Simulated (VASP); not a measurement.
# Na2SrO2 (P-3m1) in VASP: single point with HSE06

Aim: the single point of Na2SrO2 with HSE06.

All numbers are computed with VASP 6.6.1; they aren't measurements. Logs are shortened: lines on timing, memory, paths and dates and some standing lists are left out, and cuts for length are marked.

## 1. The cell of the first run

The structure is trigonal, space group P-3m1 (No. 164). Conventional cell: a = 3.789 Å, b = 3.789 Å, c = 6.271 Å, α = 90.00°, β = 90.00°, γ = 120.00°. Within 3.2 Å of Na (site symmetry 3m) lie 4 O at 2.35 to 2.50 Å and 3 Na at 2.73 Å and 3 Sr at 3.19 Å. Sr (site symmetry -3m) has 6 O at 2.63 Å and 6 Na at 3.19 Å within 3.5 Å. Within 3.1 Å of O (site symmetry 3m) lie 4 Na at 2.35 to 2.50 Å and 3 Sr at 2.63 Å.

## 2. Single point, HSE06

POSCAR reads:

```
Na2SrO2
1.0
    3.7892359316      0.0000000000      0.0000000000
   -1.8946179658      3.2815745777      0.0000000000
    0.0000000000      0.0000000000      6.2713570560
Na Sr O
2 1 2
Direct
    0.6666666667      0.3333333333      0.6302770084
    0.3333333333      0.6666666667      0.3697229916
    0.0000000000      0.0000000000      0.0000000000
    0.6666666667      0.3333333333      0.2313745789
    0.3333333333      0.6666666667      0.7686254211
```

INCAR.step1 reads:

```
ALGO = Normal ; EDIFF = 1E-5
ENCUT = 520 ; GGA = PE
ISIF = 2 ; ISMEAR = 0
KPAR = 4 ; LASPH = T
LREAL = F ; LWAVE = T
NBANDS = 26 ; NELM = 80
PREC = Accurate ; SIGMA = 0.02
```

INCAR.step2 reads:

```
ALGO = Normal ; EDIFF = 1E-6
ENCUT = 520 ; GGA = PE
HFSCREEN = 0.2079 ; ISIF = 2
ISMEAR = 0 ; ISTART = 1
KPAR = 4 ; LASPH = T
LCHARG = T ; LHFCALC = T
LREAL = F ; LVHAR = T
LWAVE = F ; NBANDS = 26
NELM = 80 ; PREC = Accurate
PRECFOCK = Fast ; SIGMA = 0.02
```

KPOINTS reads:

```
k-points
0
Gamma
  6 6 4
```

Potentials or basis: VASP PAW PBE potentials, release 64 (Na_pv, Sr_sv, O).

Run with:

```console
$ cat potpaw_PBE.64/Na_pv/POTCAR potpaw_PBE.64/Sr_sv/POTCAR potpaw_PBE.64/O/POTCAR > POTCAR
$ cp INCAR.step1 INCAR
$ mpirun -np 4 vasp_std > vasp.out
$ cp INCAR.step2 INCAR
$ mpirun -np 4 vasp_std > vasp.out
```

OUTCAR:

```text
EDIFF = 1E-6
   ENCUT = 520
   GGA = PE
   HFSCREEN = 0.2079
   ISIF = 2
   ISMEAR = 0
   ISTART = 1
   LASPH = T
   LHFCALC = T
   LREAL = F
   NELM = 80
   PREC = Accurate
   PRECFOCK = Fast

 ion  position               nearest neighbor table
   1  0.667  0.333  0.630-   5 2.35   5 2.35   5 2.35   2 2.73   2 2.73   2 2.73   3 3.19   3 3.19
                             3 3.19
   2  0.333  0.667  0.370-   4 2.35   4 2.35   4 2.35   1 2.73   1 2.73   1 2.73   3 3.19   3 3.19
                             3 3.19
   3  0.000  0.000  0.000-   4 2.63   5 2.63   4 2.63   5 2.63   4 2.63   5 2.63   1 3.19   2 3.19
                             2 3.19   1 3.19   1 3.19   2 3.19
   4  0.667  0.333  0.231-   2 2.35   2 2.35   2 2.35   3 2.63   3 2.63   3 2.63
   5  0.333  0.667  0.769-   1 2.35   1 2.35   1 2.35   3 2.63   3 2.63   3 2.63

  LATTYP: Found a hexagonal cell.
 ALAT       =     3.7892359316
 C/A-ratio  =     1.6550452833

  Lattice vectors:

 A1 = (   3.7892359316,   0.0000000000,   0.0000000000)
 A2 = (  -1.8946179658,   3.2815745777,   0.0000000000)
 A3 = (   0.0000000000,   0.0000000000,   6.2713570560)

Analysis of symmetry for initial positions (statically):
=====================================================================
 Subroutine PRICEL returns:
 Original cell was already a primitive cell.

 Routine SETGRP: Setting up the symmetry group for a
 hexagonal supercell.

 Subroutine GETGRP returns: Found 12 space group operations
 (whereof 12 operations were pure point group operations)
 out of a pool of 24 trial point group operations.

The static configuration has the point symmetry D_3d.

Analysis of symmetry for dynamics (positions and initial velocities):
=====================================================================
 Subroutine PRICEL returns:
 Original cell was already a primitive cell.

 Routine SETGRP: Setting up the symmetry group for a
 hexagonal supercell.

 Subroutine GETGRP returns: Found 12 space group operations
 (whereof 12 operations were pure point group operations)
 out of a pool of 24 trial point group operations.

The dynamic configuration has the point symmetry D_3d.

 Subroutine INISYM returns: Found 12 space group operations
 (whereof 12 operations are pure point group operations),
 and found     1 'primitive' translations

----------------------------------------------------------------------------------------

                                     Primitive cell

  volume of cell :      77.9822

  direct lattice vectors                    reciprocal lattice vectors
     3.789235932  0.000000000  0.000000000     0.263905446  0.152365881  0.000000000
    -1.894617966  3.281574578  0.000000000     0.000000000  0.304731761  0.000000000
     0.000000000  0.000000000  6.271357056     0.000000000  0.000000000  0.159455121

  length of vectors
     3.789235932  3.789235932  6.271357056     0.304731761  0.304731761  0.159455121

  position of ions in fractional coordinates (direct lattice)
     0.666666667  0.333333333  0.630277008
     0.333333333  0.666666667  0.369722992
     0.000000000  0.000000000  0.000000000
     0.666666667  0.333333333  0.231374579
     0.333333333  0.666666667  0.768625421

  ion indices of the primitive-cell ions
   primitive index   ion index
                 1           1
                 2           2
                 3           3
                 4           4
                 5           5

----------------------------------------------------------------------------------------

 KPOINTS: k-points

Automatic generation of k-mesh.
 Grid dimensions read from file:
 generate k-points for:    6    6    4

 Generating k-lattice:

  Cartesian coordinates                     Fractional coordinates (reciprocal lattice)
     0.043984241  0.025394313  0.000000000     0.166666667  0.000000000  0.000000000
     0.000000000  0.050788627  0.000000000     0.000000000  0.166666667  0.000000000
     0.000000000  0.000000000  0.039863780     0.000000000  0.000000000  0.250000000

  Length of vectors
     0.050788627  0.050788627  0.039863780

  Shift w.r.t. Gamma in fractional coordinates (k-lattice)
     0.000000000  0.000000000  0.000000000

 Subroutine IBZKPT returns following result:
 ===========================================

 Found     24 irreducible k-points:

 Following reciprocal coordinates:
            Coordinates               Weight
  0.000000  0.000000  0.000000      1.000000
  0.166667  0.000000  0.000000      6.000000
  0.333333  0.000000  0.000000      6.000000
  0.500000  0.000000  0.000000      3.000000
  0.166667  0.166667  0.000000      6.000000
  0.333333  0.166667  0.000000     12.000000
[... 16 lines left out ...]
  0.333333  0.166667  0.500000     12.000000
  0.333333  0.333333  0.500000      2.000000
   k-points           NKPTS =     24   k-points in BZ     NKDIM =    144   number of bands    NBANDS=     26
   number of dos      NEDOS =    301   number of ions     NIONS =      5
   total plane-waves  NPLWV =  37632
   dimension x,y,z NGX =    28 NGY =   28 NGZ =   48
   dimension x,y,z NGXF=    56 NGYF=   56 NGZF=   96
   ions per type =               2   1   2
   NGX,Y,Z   is equivalent  to a cutoff of  12.28, 12.28, 12.72 a.u.
   NGXF,Y,Z  is equivalent  to a cutoff of  24.57, 24.57, 25.45 a.u.
 SYSTEM =  unknown system
   PREC   = accura    normal or accurate (medium, high low for compatibility)
   ISTART =      1    job   : 0-new  1-cont  2-samecut
   ICHARG =      0    charge: 1-file 2-atom 10-const
   ISPIN  =      1    spin polarized calculation?
   LNONCOLLINEAR =      F non collinear calculations
   LSORBIT =      F    spin-orbit coupling
   LASPH  =      T    aspherical Exc in radial PAW
   ENCUT  =  520.0 eV  38.22 Ry    6.18 a.u.   7.05  7.05 11.66*2*pi/ulx,y,z
   NELM   =     80;   NELMIN=  2; NELMDL=  0     # of ELM steps
   EDIFF  = 0.1E-05   stopping-criterion for ELM
   LREAL  =      F    real-space projection
   EDIFFG = 0.1E-04   stopping-criterion for IOM
   NSW    =      0    number of steps for IOM
   IBRION =     -1    ionic relax: 0-MD 1-quasi-New 2-CG
   NFREE  =      0    steps in history (QN), initial steepest desc. (CG)
   ISIF   =      2    stress and relaxation
   ISYM   =      3    0-nonsym 1-usesym 2-fastsym
   POTIM  = 0.5000    time-step for ionic-motion
   TEBEG  =    0.0;   TEEND  =   0.0 temperature during run
   PSTRESS=    0.0 pullay stress
   NELECT =      36.0000    total number of electrons
   NUPDOWN=      -1.0000    fix difference up-down
   EMIN   =  10.00;   EMAX   =-10.00  energy-range for DOS
   EFERMI =   0.00;   METHOD = LEGACY
   ISMEAR =     0;   SIGMA  =   0.02  broadening in eV -4-tet -1-fermi 0-gaus
   EFERMI_NEDOS =   21; number of points for ismear=-14 and -15
   IALGO  =     38    algorithm
   IMIX   =      1    mixing-type and parameters
     AMIX     =   0.40;   BMIX     =  1.00
     AMIX_MAG =   1.60;   BMIX_MAG =  1.00
  volume/ion in A,a.u.               =      15.60       105.25
  Fermi-wavevector in a.u.,A,eV,Ry     =   1.265252  2.390980 21.781073  1.600864
  Thomas-Fermi vector in A             =   2.398515
   LORBIT       =      0    0 simple, 1 ext, 2 COOP (PROOUT), +10 PAW based schemes
   GGA     = PE    functional components
   LHFCALC =     T    Hartree Fock is set to
   PRECFOCK=fast      Normal, Fast or Accurate (Low or Medium for compatibility)
   ENCUT4O =  -1.0   cutoff for four orbital integrals eV
   NKREDX  =     1    reduce k-point grid by
   NKREDY  =     1    reduce k-point grid by
   NKREDZ  =     1    reduce k-point grid by
   AEXX    =    0.2500 exact exchange contribution
   HFSCREEN=    0.2079 screening length (either q_TF or 0.3 A-1)
   HFSCREENC=   0.2079 screening length for correlation (either q_TF or 0.3 A-1)
   ENCUTFOCK=  -1.0 apply spherical cutoff to Coloumb kernel
   IVDW    =     0    specifies the selected vdW correction
   LEPSILON=     F    determine dielectric tensor
   LRPA    =     F    only Hartree local field effects (RPA)
 non-spin polarized calculation
 Gauss-broadening in eV      SIGMA  =   0.02
  energy-cutoff  :      520.00
  volume of cell :       77.98
 maximum number of plane-waves:      2118
  NGX = 16; NGY = 16; NGZ = 28

 number of electron      36.0000006 magnetization

 Free energy of the ion-electron system (eV)
  ---------------------------------------------------
  ext. energy  EPLUGINS =         0.00000000
  ---------------------------------------------------
  free energy    TOTEN  =       -27.55875654 eV

  energy without entropy =      -27.55875654  energy(sigma->0) =      -27.55875654

 E-fermi :   0.0899     XC(G=0):  -7.6869

 val. band max:       -0.0948212026   @ k =   0.0000   0.0000   0.0000
 cond. band min:       3.9280138953   @ k =   0.0000   0.0000   0.0000
 fundamental gap:      4.0228350979
 Fermi energy:         0.0898654113

 k-point     1 :       0.0000    0.0000    0.0000
  band No.  band energies     occupation
      1     -34.5482      2.00000
      2     -24.1532      2.00000
      3     -24.1020      2.00000
      4     -24.1020      2.00000
      5     -24.0504      2.00000
      6     -23.9920      2.00000
[... 18 lines left out ...]
     25      11.0407      0.00000
     26      11.0407      0.00000

 k-point     2 :       0.1667    0.0000    0.0000
  band No.  band energies     occupation
      1     -34.5335      2.00000
      2     -24.1577      2.00000
      3     -24.1408      2.00000
      4     -24.1094      2.00000
      5     -24.0227      2.00000
      6     -23.9951      2.00000
[... 18 lines left out ...]
     25      11.2455      0.00000
     26      11.5608      0.00000

 k-point     3 :       0.3333    0.0000    0.0000
  band No.  band energies     occupation
      1     -34.5040      2.00000
      2     -24.1866      2.00000
      3     -24.1685      2.00000
      4     -24.1231      2.00000
      5     -24.0075      2.00000
      6     -23.9912      2.00000
[... 18 lines left out ...]
     25      11.4260      0.00000
     26      11.7700      0.00000

 k-point     4 :       0.5000    0.0000    0.0000
  band No.  band energies     occupation
      1     -34.4892      2.00000
      2     -24.2026      2.00000
      3     -24.1775      2.00000
      4     -24.1295      2.00000
      5     -24.0022      2.00000
      6     -23.9902      2.00000
[... 18 lines left out ...]
     25      11.2755      0.00000
     26      12.3075      0.00000

 k-point     5 :       0.1667    0.1667    0.0000
  band No.  band energies     occupation
      1     -34.5114      2.00000
      2     -24.1723      2.00000
      3     -24.1675      2.00000
      4     -24.1231      2.00000
      5     -24.0047      2.00000
      6     -23.9976      2.00000
[... 18 lines left out ...]
     25      11.5122      0.00000
     26      12.1109      0.00000

 k-point     6 :       0.3333    0.1667    0.0000
  band No.  band energies     occupation
      1     -34.4892      2.00000
      2     -24.1942      2.00000
      3     -24.1786      2.00000
      4     -24.1379      2.00000
      5     -23.9983      2.00000
      6     -23.9917      2.00000
[... 427 lines left out ...]
 k-point    21 :       0.5000    0.0000    0.5000
  band No.  band energies     occupation
      1     -34.4891      2.00000
      2     -24.2057      2.00000
      3     -24.1759      2.00000
      4     -24.1291      2.00000
      5     -24.0040      2.00000
      6     -23.9876      2.00000
[... 18 lines left out ...]
     25      11.8434      0.00000
     26      12.1811      0.00000

 k-point    22 :       0.1667    0.1667    0.5000
  band No.  band energies     occupation
      1     -34.5114      2.00000
      2     -24.1706      2.00000
      3     -24.1675      2.00000
      4     -24.1238      2.00000
      5     -24.0042      2.00000
      6     -23.9990      2.00000
[... 18 lines left out ...]
     25      11.6812      0.00000
     26      12.0892      0.00000

 k-point    23 :       0.3333    0.1667    0.5000
  band No.  band energies     occupation
      1     -34.4892      2.00000
      2     -24.1961      2.00000
      3     -24.1787      2.00000
      4     -24.1388      2.00000
      5     -23.9983      2.00000
      6     -23.9903      2.00000
[... 18 lines left out ...]
     25      11.7586      0.00000
     26      11.8999      0.00000

 k-point    24 :       0.3333    0.3333    0.5000
  band No.  band energies     occupation
      1     -34.4817      2.00000
      2     -24.1894      2.00000
      3     -24.1894      2.00000
      4     -24.1536      2.00000
      5     -23.9906      2.00000
      6     -23.9906      2.00000
[... 18 lines left out ...]
     25      11.6319      0.00000
     26      11.6319      0.00000

------------------------ aborting loop because EDIFF is reached ----------------------------------------

  FORCE on cell =-STRESS in cart. coord.  units (eV):
  Direction    XX          YY          ZZ          XY          YZ          ZX
  --------------------------------------------------------------------------------------
  -------------------------------------------------------------------------------------
  Total       -0.8818107     -0.8818107     -0.8664988      0.0000000     -0.0000000     -0.0000000
  in kB      -18.1171747    -18.1171747    -17.8025852      0.0000000     -0.0000000     -0.0000000
  external PRESSURE =     -18.0123115 kB  Pullay stress =       0.0000000 kB

 VOLUME and BASIS-vectors are now :
 -----------------------------------------------------------------------------
  energy-cutoff  :      520.00
  volume of cell :       77.98
      direct lattice vectors                 reciprocal lattice vectors
     3.789235932  0.000000000  0.000000000     0.263905446  0.152365881  0.000000000
    -1.894617966  3.281574578  0.000000000     0.000000000  0.304731761  0.000000000
     0.000000000  0.000000000  6.271357056     0.000000000  0.000000000  0.159455121

 POSITION                                       TOTAL-FORCE (eV/Angst)
 -----------------------------------------------------------------------------------
      1.89462      1.09386      3.95269        -0.000000     -0.000000      0.011692
     -0.00000      2.18772      2.31866         0.000000      0.000000     -0.011692
      0.00000      0.00000      0.00000         0.000000     -0.000000      0.000000
      1.89462      1.09386      1.45103        -0.000000      0.000000      0.056059
     -0.00000      2.18772      4.82032         0.000000     -0.000000     -0.056059
 -----------------------------------------------------------------------------------
    total drift:                                0.000000      0.000000      0.000000

  FREE ENERGIE OF THE ION-ELECTRON SYSTEM (eV)
  ---------------------------------------------------
  free  energy   TOTEN  =       -27.5587565443 eV

  energy  without entropy=      -27.5587565443  energy(sigma->0) =      -27.55875654
```

Run time: 19 min. Hardware: 4 MPI ranks of Intel Xeon Platinum 8488C (Sapphire Rapids), shared host; peak memory 0.34 GiB.

Results:

| Quantity | Value |
| --- | --- |
| Free energy | -27.5588 eV |
| Pressure | -1.8 GPa |
| Largest force | 0.056 eV/Å |
| Band gap on the k mesh | 4.02 eV |

Forces on the atoms (eV/Å):
```
Na   0.000  0.000  0.012
Na   0.000  0.000 -0.012
Sr   0.000  0.000  0.000
O    0.000  0.000  0.056
O    0.000  0.000 -0.056
```

Caveat: the PAW data sets were made with another functional, which shifts forces and pressure a little.
